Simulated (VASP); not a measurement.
# TiSi2 (Cmcm) in VASP: electric field gradients with PBE

Aim: the electric field gradients of TiSi2 with PBE.

All numbers are computed with VASP 6.6.1; they aren't measurements. Logs are shortened: lines on timing, memory, paths and dates and some standing lists are left out, and cuts for length are marked.

## (1) The cell of the first run

Symmetry: Cmcm, No. 63, orthorhombic system. The conventional cell has a = 3.530 Å, b = 13.519 Å, c = 3.565 Å, α = 90.00°, β = 90.00°, γ = 90.00°. Ti (site symmetry m2m) has 10 Si at 2.58 to 2.81 Å and 6 Ti at 3.31 to 3.57 Å within 3.6 Å. Within 3.2 Å of Si (site symmetry m2m) lie 6 Si at 2.38 to 3.15 Å and 6 Ti at 2.58 to 2.81 Å. Si (site symmetry m2m) has 8 Si at 2.51 to 3.15 Å and 4 Ti at 2.66 to 2.67 Å within 3.3 Å.

## (2) Electric field gradients, PBE

File INCAR:

```
SYSTEM = TiSi2
ALGO = Normal
EDIFF = 1E-8
ENCUT = 520
GGA = PE
ISIF = 2
ISMEAR = -1
LASPH = .TRUE.
LCHARG = .FALSE.
LEFG = .TRUE.
LREAL = .FALSE.
LWAVE = .FALSE.
NBANDS = 29
NELM = 80
PREC = Accurate
SIGMA = 0.05
```

File KPOINTS:

```
k-points
0
G
  10 10 9
  0 0 0
```

File POSCAR:

```
TiSi2
1.0
    1.7651050250     -6.7592815350      0.0000000000
    1.7651050250      6.7592815350      0.0000000000
    0.0000000000      0.0000000000      3.5651739700
Ti Si
2 4
Direct
    0.8968819200      0.1031180800      0.7500000000
    0.1031180800      0.8968819200      0.2500000000
    0.5582514500      0.4417485500      0.7500000000
    0.4417485500      0.5582514500      0.2500000000
    0.2496851800      0.7503148200      0.7500000000
    0.7503148200      0.2496851800      0.2500000000
```

Potentials or basis: VASP PAW PBE potentials, release 64 (Ti_sv, Si).

Run with:

```
cat potpaw_PBE.64/Ti_sv/POTCAR potpaw_PBE.64/Si/POTCAR > POTCAR
mpirun -np 1 vasp_std > vasp.out
```

OUTCAR:

```text
SYSTEM = TiSi2
   EDIFF = 1E-8
   ENCUT = 520
   GGA = PE
   ISIF = 2
   ISMEAR = -1
   LASPH = .TRUE.
   LREAL = .FALSE.
   NELM = 80
   PREC = Accurate

 ion  position               nearest neighbor table
   1  0.897  0.103  0.750-   4 2.58   4 2.58   4 2.58   4 2.58   5 2.66   5 2.66   6 2.67   6 2.67
                             3 2.81   3 2.81
   2  0.103  0.897  0.250-   3 2.58   3 2.58   3 2.58   3 2.58   6 2.66   6 2.66   5 2.67   5 2.67
                             4 2.81   4 2.81
   3  0.558  0.442  0.750-   4 2.38   4 2.38   2 2.58   2 2.58   2 2.58   2 2.58   1 2.81   1 2.81
                             5 3.13   5 3.13
   4  0.442  0.558  0.250-   3 2.38   3 2.38   1 2.58   1 2.58   1 2.58   1 2.58   2 2.81   2 2.81
                             6 3.13   6 3.13
   5  0.250  0.750  0.750-   6 2.51   6 2.51   6 2.51   6 2.51   1 2.66   1 2.66   2 2.67   2 2.67
                             3 3.13   3 3.13
   6  0.750  0.250  0.250-   5 2.51   5 2.51   5 2.51   5 2.51   2 2.66   2 2.66   1 2.67   1 2.67
                             4 3.13   4 3.13

  LATTYP: Found a base centered orthorhombic cell.
 ALAT       =     3.5302100500
 B/A-ratio  =     3.8293934011
 C/A-ratio  =     1.0099042039

  Lattice vectors:

 A1 = (   1.7651050250,  -6.7592815350,   0.0000000000)
 A2 = (   1.7651050250,   6.7592815350,   0.0000000000)
 A3 = (   0.0000000000,   0.0000000000,   3.5651739700)

Analysis of symmetry for initial positions (statically):
=====================================================================
 Subroutine PRICEL returns:
 Original cell was already a primitive cell.

 Routine SETGRP: Setting up the symmetry group for a
 base centered orthorhombic supercell.

 Subroutine GETGRP returns: Found  8 space group operations
 (whereof  4 operations were pure point group operations)
 out of a pool of  8 trial point group operations.

The static configuration has the point symmetry C_2h.
 The point group associated with its full space group is D_2h.

Analysis of symmetry for dynamics (positions and initial velocities):
=====================================================================
 Subroutine PRICEL returns:
 Original cell was already a primitive cell.

 Routine SETGRP: Setting up the symmetry group for a
 base centered orthorhombic supercell.

 Subroutine GETGRP returns: Found  8 space group operations
[... 172 lines left out ...]
      4     -22.5864      2.00000
      5     -22.5767      2.00000
      6     -22.5735      2.00000
[... 757 lines left out ...]
     28      13.8298      0.00000
     29      13.9068      0.00000

 [... further k-points ...]

------------------------ aborting loop because EDIFF is reached ----------------------------------------

  FORCE on cell =-STRESS in cart. coord.  units (eV):
  Direction    XX          YY          ZZ          XY          YZ          ZX
  --------------------------------------------------------------------------------------
  -------------------------------------------------------------------------------------
  Total        0.8869631      0.8198349      1.1565447      0.0000000      0.0000000      0.0000000
  in kB       16.7045328     15.4402808     21.7816714      0.0000000      0.0000000      0.0000000
  external PRESSURE =      17.9754950 kB  Pullay stress =       0.0000000 kB

 VOLUME and BASIS-vectors are now :
 -----------------------------------------------------------------------------
  energy-cutoff  :      520.00
  volume of cell :       85.07
      direct lattice vectors                 reciprocal lattice vectors
     1.765105025 -6.759281535  0.000000000     0.283269263 -0.073972359  0.000000000
     1.765105025  6.759281535  0.000000000     0.283269263  0.073972359  0.000000000
     0.000000000  0.000000000  3.565173970     0.000000000  0.000000000  0.280491221

 POSITION                                       TOTAL-FORCE (eV/Angst)
 -----------------------------------------------------------------------------------
      1.76511     -5.36527      2.67388         0.000000     -0.009876     -0.000000
      1.76511      5.36527      0.89129         0.000000      0.009876      0.000000
      1.76511     -0.78748      2.67388         0.000000     -0.169382      0.000000
      1.76511      0.78748      0.89129         0.000000      0.169382      0.000000
      1.76511      3.38390      2.67388         0.000000     -0.002345      0.000000
      1.76511     -3.38390      0.89129         0.000000      0.002345     -0.000000
 -----------------------------------------------------------------------------------
    total drift:                                0.000000      0.000000      0.000000

  FREE ENERGIE OF THE ION-ELECTRON SYSTEM (eV)
  ---------------------------------------------------
  free  energy   TOTEN  =       -40.7496296649 eV

  energy  without entropy=      -40.7381548499  energy(sigma->0) =      -40.74389226

 Electric field gradients (V/A^2)
---------------------------------------------------------------------
 ion       V_xx      V_yy      V_zz      V_xy      V_xz      V_yz
---------------------------------------------------------------------
   1       3.223    -8.290     5.067     0.000     0.000    -0.000
   2       3.223    -8.290     5.067    -0.000    -0.000    -0.000
   3     -24.508    41.023   -16.515     0.000    -0.000    -0.000
   4     -24.508    41.023   -16.515    -0.000     0.000     0.000
   5       9.665   -20.194    10.529    -0.000     0.000    -0.000
   6       9.665   -20.194    10.529    -0.000     0.000    -0.000
---------------------------------------------------------------------

 Electric field gradients after diagonalization (V/A^2)
 (convention: |V_zz| > |V_xx| > |V_yy|)
----------------------------------------------------------------------
 ion       V_xx      V_yy      V_zz     asymmetry (V_yy - V_xx)/ V_zz
----------------------------------------------------------------------
   1       5.067     3.223    -8.290       0.222
   2       5.067     3.223    -8.290       0.222
   3     -24.508   -16.515    41.023       0.195
   4     -24.508   -16.515    41.023       0.195
   5      10.529     9.665   -20.194       0.043
   6      10.529     9.665   -20.194       0.043
----------------------------------------------------------------------

           NMR quadrupolar parameters

 Cq : quadrupolar parameter    Cq=e*Q*V_zz/h
 eta: asymmetry parameters     (V_yy - V_xx)/ V_zz
 Q  : nuclear electric quadrupole moment in mb (millibarn)
----------------------------------------------------------------------
 ion       Cq(MHz)       eta       Q (mb)
----------------------------------------------------------------------
   1      -0.020       0.222       1.000
   2      -0.020       0.222       1.000
   3       0.099       0.195       1.000
   4       0.099       0.195       1.000
   5      -0.049       0.043       1.000
   6      -0.049       0.043       1.000
----------------------------------------------------------------------
```

It took 18 min on 1 thread of Intel Xeon 8481C, shared host; peak memory 0.49 GiB.

What came out:

```yaml
Free_energy: -40.7496 eV
Pressure: 1.8 GPa
Largest_force: 0.169 eV/Å
Band_gap_on_the_k_mesh: zero (bands 20 and 21 overlap by 1.01 eV)
Largest_electric_field_gradient_by_atom: Ti -8.3; Si +41.0, -20.2 (each value once) V/Å²
```

Forces in eV/Å, atoms in the order of the input:
```
Ti   0.000 -0.010  0.000
Ti   0.000  0.010  0.000
Si   0.000 -0.169  0.000
Si   0.000  0.169  0.000
Si   0.000 -0.002  0.000
Si   0.000  0.002  0.000
```

Electric field gradients, principal values (V/Å²):
| atom | least | middle | greatest (by size) |
| --- | --- | --- | --- |
| 1 Ti | 3.223 | 5.067 | -8.290 |
| 2 Ti | 3.223 | 5.067 | -8.290 |
| 3 Si | -16.515 | -24.508 | 41.023 |
| 4 Si | -16.515 | -24.508 | 41.023 |
| 5 Si | 9.665 | 10.529 | -20.194 |
| 6 Si | 9.665 | 10.529 | -20.194 |

Caveat: without QUAD_EFG the Cq values of the log hold for a quadrupole moment of 1 mb, not for the nuclei.
